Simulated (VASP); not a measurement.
# MgSe (F-43m) in VASP: a series of runs

Aim: see how the results for MgSe move with the level of theory and the settings. Levels: RPBE, PBE+D3(BJ). Tasks: single point.

Program: VASP 6.6.1. These are calculated values, not measurements. Logs are shortened: lines on timing, memory, paths and dates and some standing lists are left out, and cuts for length are marked.

### Step 1. The cell of the first run

The structure is cubic, space group F-43m (No. 216). The conventional cell has a = 5.938 Å, b = 5.938 Å, c = 5.938 Å, α = 90.00°, β = 90.00°, γ = 90.00°. Within 3.4 Å of Mg (site symmetry -43m) lie 4 Se at 2.57 Å. Se (site symmetry -43m) has 4 Mg at 2.57 Å within 3.4 Å.

### Step 2. Single point, RPBE, collinear spin, ferromagnetic start

File INCAR:

```
SYSTEM = MgSe
PREC     = Accurate       ! precision mode
ENCUT    = 600            ! plane-wave cutoff, eV
EDIFF    = 1E-6           ! SCF threshold, eV
ISMEAR   = 0              ! smearing method
SIGMA    = 0.1            ! smearing width, eV
LREAL    = .FALSE.        ! projectors in reciprocal space
LASPH    = .TRUE.         ! aspherical terms in the spheres
NELM     = 200            ! most SCF steps
ALGO     = Normal         ! electronic algorithm
ISIF     = 2              ! what is computed and relaxed
LWAVE    = .FALSE.        ! write WAVECAR
LCHARG   = .FALSE.        ! write CHGCAR
ISPIN    = 2              ! spin polarisation
MAGMOM   = 0 -5           ! initial moments
LORBIT   = 11             ! projections on sites
GGA      = RP             ! functional
NBANDS   = 15             ! bands
ISYM     = 0            
GGA_COMPAT= .FALSE.
```

File KPOINTS:

```
Automatic mesh
0
Gamma
  2 2 2
  0.02 0.86 0.67
```

File POSCAR:

```
MgSe
1.0
    0.0000000000      2.9689276942      2.9689276942
    2.9689276942      0.0000000000      2.9689276942
    2.9689276942      2.9689276942      0.0000000000
Mg Se
1 1
Direct
    0.0000000000      0.0000000000      0.0000000000
    0.2500000000      0.2500000000      0.2500000000
```

Potentials or basis: VASP PAW PBE potentials, release 64 (Mg, Se).

Command:

```
cat potpaw_PBE.64/Mg/POTCAR potpaw_PBE.64/Se/POTCAR > POTCAR
mpirun -np 1 vasp_std > vasp.out
```

OUTCAR:

```text
SYSTEM = MgSe
   PREC = Accurate
   ENCUT = 600
   EDIFF = 1E-6
   ISMEAR = 0
   LREAL = .FALSE.
   LASPH = .TRUE.
   NELM = 200
   ISIF = 2
   ISPIN = 2
   LORBIT = 11
   GGA = RP
   ISYM = 0

 ion  position               nearest neighbor table
   1  0.000  0.000  0.000-   2 2.57   2 2.57   2 2.57   2 2.57
   2  0.250  0.250  0.250-   1 2.57   1 2.57   1 2.57   1 2.57

IMPORTANT INFORMATION: All symmetrisations will be switched off!
NOSYMM: (Re-)initialisation of all symmetry stuff for point group C_1.

----------------------------------------------------------------------------------------

                                     Primitive cell

  volume of cell :      52.3394

  direct lattice vectors                    reciprocal lattice vectors
     0.000000000  2.968927694  2.968927694    -0.168410972  0.168410972  0.168410972
     2.968927694  0.000000000  2.968927694     0.168410972 -0.168410972  0.168410972
     2.968927694  2.968927694  0.000000000     0.168410972  0.168410972 -0.168410972

  length of vectors
     4.198697811  4.198697811  4.198697811     0.291696361  0.291696361  0.291696361

  position of ions in fractional coordinates (direct lattice)
     0.000000000  0.000000000  0.000000000
     0.250000000  0.250000000  0.250000000

  ion indices of the primitive-cell ions
   primitive index   ion index
                 1           1
                 2           2

----------------------------------------------------------------------------------------

 KPOINTS: Automatic mesh

Automatic generation of k-mesh.
 Grid dimensions read from file:
 generate k-points for:    2    2    2

 Generating k-lattice:

  Cartesian coordinates                     Fractional coordinates (reciprocal lattice)
    -0.084205486  0.084205486  0.084205486     0.500000000  0.000000000  0.000000000
     0.084205486 -0.084205486  0.084205486     0.000000000  0.500000000  0.000000000
     0.084205486  0.084205486 -0.084205486     0.000000000  0.000000000  0.500000000

  Length of vectors
     0.145848180  0.145848180  0.145848180

  Shift w.r.t. Gamma in fractional coordinates (k-lattice)
     0.020000000  0.860000000  0.670000000

 Subroutine IBZKPT returns following result:
 ===========================================

 Found    192 irreducible k-points:

 Following reciprocal coordinates:
            Coordinates               Weight
  0.010000 -0.070000 -0.165000      2.000000
 -0.165000  0.010000 -0.070000      2.000000
 -0.070000 -0.165000  0.010000      2.000000
 -0.070000  0.095000 -0.080000      2.000000
  0.010000  0.080000  0.175000      2.000000
 -0.165000 -0.175000 -0.095000      2.000000
[... 16 lines left out ...]
  0.070000 -0.010000  0.165000      2.000000
  0.165000  0.070000 -0.010000      2.000000
 [... further k-points ...]
   k-points           NKPTS =    192   k-points in BZ     NKDIM =    192   number of bands    NBANDS=     15
   number of dos      NEDOS =    301   number of ions     NIONS =      2
   total plane-waves  NPLWV =  46656
   dimension x,y,z NGX =    36 NGY =   36 NGZ =   36
   dimension x,y,z NGXF=    72 NGYF=   72 NGZF=   72
   ions per type =               1   1
   NGX,Y,Z   is equivalent  to a cutoff of  14.25, 14.25, 14.25 a.u.
   NGXF,Y,Z  is equivalent  to a cutoff of  28.51, 28.51, 28.51 a.u.
 SYSTEM =  MgSe
   PREC   = accura    normal or accurate (medium, high low for compatibility)
   ISTART =      0    job   : 0-new  1-cont  2-samecut
   ICHARG =      2    charge: 1-file 2-atom 10-const
   ISPIN  =      2    spin polarized calculation?
   LNONCOLLINEAR =      F non collinear calculations
   LSORBIT =      F    spin-orbit coupling
   LASPH  =      T    aspherical Exc in radial PAW
   ENCUT  =  600.0 eV  44.10 Ry    6.64 a.u.   8.39  8.39  8.39*2*pi/ulx,y,z
   NELM   =    200;   NELMIN=  2; NELMDL= -5     # of ELM steps
   EDIFF  = 0.1E-05   stopping-criterion for ELM
   LREAL  =      F    real-space projection
   EDIFFG = 0.1E-04   stopping-criterion for IOM
   NSW    =      0    number of steps for IOM
   IBRION =     -1    ionic relax: 0-MD 1-quasi-New 2-CG
   NFREE  =      0    steps in history (QN), initial steepest desc. (CG)
   ISIF   =      2    stress and relaxation
   ISYM   =      0    0-nonsym 1-usesym 2-fastsym
   POTIM  = 0.5000    time-step for ionic-motion
   TEBEG  =    0.0;   TEEND  =   0.0 temperature during run
   PSTRESS=    0.0 pullay stress
   NELECT =       8.0000    total number of electrons
   NUPDOWN=      -1.0000    fix difference up-down
   EMIN   =  10.00;   EMAX   =-10.00  energy-range for DOS
   EFERMI =   0.00;   METHOD = LEGACY
   ISMEAR =     0;   SIGMA  =   0.10  broadening in eV -4-tet -1-fermi 0-gaus
   EFERMI_NEDOS =   21; number of points for ismear=-14 and -15
   IALGO  =     38    algorithm
   IMIX   =      4    mixing-type and parameters
     AMIX     =   0.40;   BMIX     =  1.00
     AMIX_MAG =   1.60;   BMIX_MAG =  1.00
  volume/ion in A,a.u.               =      26.17       176.60
  Fermi-wavevector in a.u.,A,eV,Ry     =   0.875310  1.654096 10.424342  0.766168
  Thomas-Fermi vector in A             =   1.994963
   LORBIT       =     11    0 simple, 1 ext, 2 COOP (PROOUT), +10 PAW based schemes
   GGA     = RP    functional components
   LHFCALC =     F    Hartree Fock is set to
   AEXX    =    0.0000 exact exchange contribution
   IVDW    =     0    specifies the selected vdW correction
   LEPSILON=     F    determine dielectric tensor
   LRPA    =     F    only Hartree local field effects (RPA)
 spin polarized calculation
 Gauss-broadening in eV      SIGMA  =   0.10
  energy-cutoff  :      600.00
  volume of cell :       52.34
 maximum number of plane-waves:      1761
 NGX is ok and might be reduce to    36
   NGX = 17   NGY = 17   NGZ = 17

 number of electron       8.0000000 magnetization       0.0001269

 number of electron       8.0000000 magnetization      -0.0000022

 Free energy of the ion-electron system (eV)
  ---------------------------------------------------
  ext. energy  EPLUGINS =         0.00000000
  ---------------------------------------------------
  free energy    TOTEN  =        -6.86283464 eV

  energy without entropy =       -6.86283464  energy(sigma->0) =       -6.86283464

 E-fermi :   1.1966     XC(G=0):  -7.9649

 val. band max:        0.7227672984   @ k =   0.0950  -0.0800  -0.0700
 cond. band min:       4.7941141985   @ k =   0.0700   0.0800  -0.0950
 fundamental gap:      4.0713469000
 Fermi energy:         1.1965804244

 spin component 1

 k-point     1 :       0.0100   -0.0700   -0.1650
  band No.  band energies     occupation
      1     -10.5866      1.00000
      2      -0.1603      1.00000
      3       0.6590      1.00000
      4       0.7228      1.00000
      5       4.7941      0.00000
      6       7.5954      0.00000
      7       8.3922      0.00000
      8       8.4498      0.00000
      9       9.8657      0.00000
     10      11.0940      0.00000
     11      13.0225      0.00000
     12      14.1263      0.00000
     13      14.5344      0.00000
     14      15.2844      0.00000
     15      18.6735      0.00000
[... 397 lines left out ...]
 k-point    24 :       0.1650    0.0700   -0.0100
  band No.  band energies     occupation
      1     -10.5866      1.00000
      2      -0.1603      1.00000
      3       0.6590      1.00000
      4       0.7228      1.00000
      5       4.7941      0.00000
      6       7.5954      0.00000
      7       8.3922      0.00000
      8       8.4498      0.00000
      9       9.8657      0.00000
     10      11.0940      0.00000
     11      13.0225      0.00000
     12      14.1263      0.00000
     13      14.5344      0.00000
     14      15.2844      0.00000
     15      18.6735      0.00000

 [... further k-points ...]

 spin component 2

 k-point     1 :       0.0100   -0.0700   -0.1650
  band No.  band energies     occupation
      1     -10.5867      1.00000
      2      -0.1603      1.00000
      3       0.6590      1.00000
      4       0.7228      1.00000
      5       4.7941      0.00000
      6       7.5954      0.00000
      7       8.3922      0.00000
      8       8.4498      0.00000
      9       9.8657      0.00000
     10      11.0940      0.00000
     11      13.0225      0.00000
     12      14.1262      0.00000
     13      14.5344      0.00000
     14      15.2844      0.00000
     15      18.6734      0.00000
[... 397 lines left out ...]
 k-point    24 :       0.1650    0.0700   -0.0100
  band No.  band energies     occupation
      1     -10.5867      1.00000
      2      -0.1603      1.00000
      3       0.6590      1.00000
      4       0.7228      1.00000
      5       4.7941      0.00000
      6       7.5954      0.00000
      7       8.3922      0.00000
      8       8.4498      0.00000
      9       9.8657      0.00000
     10      11.0940      0.00000
     11      13.0225      0.00000
     12      14.1262      0.00000
     13      14.5344      0.00000
     14      15.2844      0.00000
     15      18.6734      0.00000

 [... further k-points ...]

------------------------ aborting loop because EDIFF is reached ----------------------------------------

  FORCE on cell =-STRESS in cart. coord.  units (eV):
  Direction    XX          YY          ZZ          XY          YZ          ZX
  --------------------------------------------------------------------------------------
  -------------------------------------------------------------------------------------
  Total        1.1397907      1.1397907      1.1397906     -0.0000003     -0.0000003     -0.0000003
  in kB       34.8904710     34.8904712     34.8904678     -0.0000078     -0.0000079     -0.0000078
  external PRESSURE =      34.8904700 kB  Pullay stress =       0.0000000 kB

 VOLUME and BASIS-vectors are now :
 -----------------------------------------------------------------------------
  energy-cutoff  :      600.00
  volume of cell :       52.34
      direct lattice vectors                 reciprocal lattice vectors
     0.000000000  2.968927694  2.968927694    -0.168410972  0.168410972  0.168410972
     2.968927694  0.000000000  2.968927694     0.168410972 -0.168410972  0.168410972
     2.968927694  2.968927694  0.000000000     0.168410972  0.168410972 -0.168410972

 POSITION                                       TOTAL-FORCE (eV/Angst)
 -----------------------------------------------------------------------------------
      0.00000      0.00000      0.00000        -0.000000     -0.000000     -0.000000
      1.48446      1.48446      1.48446         0.000000      0.000000      0.000000
 -----------------------------------------------------------------------------------
    total drift:                               -0.000000     -0.000000     -0.000000

  FREE ENERGIE OF THE ION-ELECTRON SYSTEM (eV)
  ---------------------------------------------------
  free  energy   TOTEN  =        -6.8628346356 eV

  energy  without entropy=       -6.8628346356  energy(sigma->0) =       -6.86283464

 total charge

# of ion       s       p       d       tot
------------------------------------------
    1        0.161   0.137   0.033   0.331
    2        1.419   2.548   0.008   3.974
--------------------------------------------------
tot          1.580   2.685   0.041   4.305

 magnetization (x)

# of ion       s       p       d       tot
------------------------------------------
    1        0.000   0.000  -0.000   0.000
    2       -0.000  -0.000   0.000  -0.000
--------------------------------------------------
tot         -0.000  -0.000  -0.000  -0.000
```

Run time: 5.9 min. Hardware: 1 thread of Intel Xeon Platinum 8259CL at 2.50GHz (Skylake/Cascade Lake), shared host; peak memory 0.45 GiB.

What came out:

```yaml
Free_energy: -6.8628 eV
Pressure: 3.5 GPa
Band_gap_on_the_k_mesh: 4.07 eV, direct
Net_moment: 0.00 μB per cell
Valence_electrons_inside_the_program's_atomic_spheres: Mg 0.33; Se 3.97
```

Caveat: the k points lie up to 0.92 Å⁻¹ apart; the PAW data sets were made with another functional, which shifts forces and pressure a little. A k mesh can miss the band edges.

### Step 3. Single point, PBE+D3(BJ), collinear spin, ferromagnetic start

File INCAR:

```
ALGO = Normal
EDIFF = 1E-6
ENCUT = 600
GGA = PE
GGA_COMPAT = False
ISIF = 2
ISMEAR = 0
ISPIN = 2
IVDW = 12
LASPH = True
LCHARG = False
LORBIT = 11
LREAL = False
LWAVE = False
MAGMOM = 0 1
NBANDS = 15
NELM = 200
PREC = Accurate
SIGMA = 0.1
```

File KPOINTS:

```
k-points
0
Gamma
  4 4 4
```

File POSCAR:

```
MgSe
1.0
    0.0000000000      2.9689276942      2.9689276942
    2.9689276942      0.0000000000      2.9689276942
    2.9689276942      2.9689276942      0.0000000000
Mg Se
1 1
Direct
    0.2950000000      0.6730000000      0.1690000000
    0.5450000000      0.9230000000      0.4190000000
```

Potentials or basis: VASP PAW PBE potentials, release 64 (Mg, Se).

Command:

```
cat potpaw_PBE.64/Mg/POTCAR potpaw_PBE.64/Se/POTCAR > POTCAR
mpirun -np 1 vasp_std > vasp.out
```

It took 24 s on 1 thread of Intel Xeon Platinum 8259CL at 2.50GHz (Skylake/Cascade Lake), shared host; peak memory 0.24 GiB.

Results (log left out):

```yaml
Free_energy: -8.0570 eV
Pressure: -0.5 GPa
Band_gap_on_the_k_mesh: 2.65 eV, direct
Net_moment: 0.00 μB per cell
Valence_electrons_inside_the_program's_atomic_spheres: Mg 0.34; Se 3.95
Dispersion_energy_per_atom: -0.282 eV
```

Levels at points of the mesh, in eV from the valence-band top:
Spin up:
```csv
k point,band 1,band 2,band 3,band 4,band 5,band 6,band 7,band 8,band 9
"(0.00, 0.00, 0.00)",-11.61,0.00,0.00,0.00,2.65,7.12,7.12,7.12,10.29
"(0.50, 0.00, 0.00)",-11.05,-3.22,-0.37,-0.37,4.23,6.93,6.93,8.20,11.60
"(0.50, 0.50, 0.00)",-10.86,-2.95,-1.11,-1.11,3.42,4.89,10.75,11.30,11.30
```
Spin down:
```tsv
k point	band 2	band 3	band 4	band 5	band 6	band 7
(0.00, 0.00, 0.00)	0.00	0.00	0.00	2.65	7.12	7.12
(0.50, 0.00, 0.00)	-3.22	-0.37	-0.37	4.23	6.93	6.93
(0.50, 0.50, 0.00)	-2.95	-1.11	-1.11	3.42	4.89	10.75
```

Caveat: the k points lie up to 0.46 Å⁻¹ apart; three body term missing. As with any semilocal functional, this PBE gap is likely too small.

[end of part 1 of 2]
